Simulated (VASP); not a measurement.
Write the native input for VASP 6.6.1 that does the following.

```
Task                   : single point
Functional             : r2SCAN
Potentials or basis    : VASP PAW PBE potentials, release 64 (Sn_d, Se)
Cutoff                 : 520 eV
k mesh                 : 12 × 12 × 1
Occupations            : gaussian, width 0.01 eV
Spin                   : no spin polarisation
Dipole correction      : yes
Further INCAR settings : ALGO = Normal; EDIFF = 1e-07; NBANDS = 20
```

The system is SnSe2, a slab with vacuum.

```
Sn Se
1.0
     3.72014    0.00000    0.00000
    -1.86007    3.22173    0.00000
     0.00000    0.00000   30.06503
Sn Se
1 2
Cartesian
  0.0000 0.0000 9.0000
  0.0000 2.1478 10.6095
  1.8601 1.0739 7.3905
```

This cell differs from its parent crystal: strain -3.0%.

One way to write it, as run:

POSCAR

```
SnSe2
1.0
    3.7201375206      0.0000000000      0.0000000000
   -1.8600687603      3.2217335984      0.0000000000
    0.0000000000      0.0000000000     30.0650267632
Sn Se
1 2
Direct
    0.0000000000      0.0000000000      0.2993511388
    0.3333333333      0.6666666667      0.3528865582
    0.6666666667      0.3333333333      0.2458157194
```

INCAR.step1

```
PREC = Accurate ; ENCUT = 520
ISMEAR = 0 ; SIGMA = 0.01
LREAL = F ; LASPH = T
NELM = 100 ; LDIPOL = T
IDIPOL = 3 ; DIPOL = 0.5 0.5 0.299
NBANDS = 20 ; GGA = PE
ALGO = Normal ; EDIFF = 1E-4
LWAVE = T ; LCHARG = F
```

INCAR.step2

```
PREC = Accurate ; ENCUT = 520
EDIFF = 1E-7 ; ISMEAR = 0
SIGMA = 0.01 ; LREAL = F
LASPH = T ; NELM = 100
ALGO = Normal ; ISIF = 2
LWAVE = F ; LCHARG = T
LDIPOL = T ; IDIPOL = 3
DIPOL = 0.5 0.5 0.299 ; METAGGA = R2SCAN
LMIXTAU = T ; LELF = T
LVHAR = T ; LVACPOTAV = T
NBANDS = 20 ; ISTART = 1
```

KPOINTS

```
regular mesh
0
Gamma
  12 12 1
```

Potentials or basis: VASP PAW PBE potentials, release 64 (Sn_d, Se).

Launch:

```sh
$ cat potpaw_PBE.64/Sn_d/POTCAR potpaw_PBE.64/Se/POTCAR > POTCAR
$ cp INCAR.step1 INCAR
$ mpirun -np 1 vasp_std > vasp.out
$ cp INCAR.step2 INCAR
$ mpirun -np 1 vasp_std > vasp.out
```

Results of the run:

```json
{
  "Largest force": "0.020 eV/Å",
  "Band gap on the k mesh": "1.00 eV (least direct gap 1.45 eV)",
  "Ionisation potential of the upper face": "6.06 eV"
}
```

Caveat: the cell differs from its parent crystal (strain -3.0%); the PAW data sets were made with another functional, which shifts forces and pressure a little; spin-orbit coupling is left out, which moves the levels of the heavy elements.

Wall time 8.7 min on 1 thread of AMD EPYC 9R45 (Zen 5), on a shared host, peak memory 0.51 GiB.
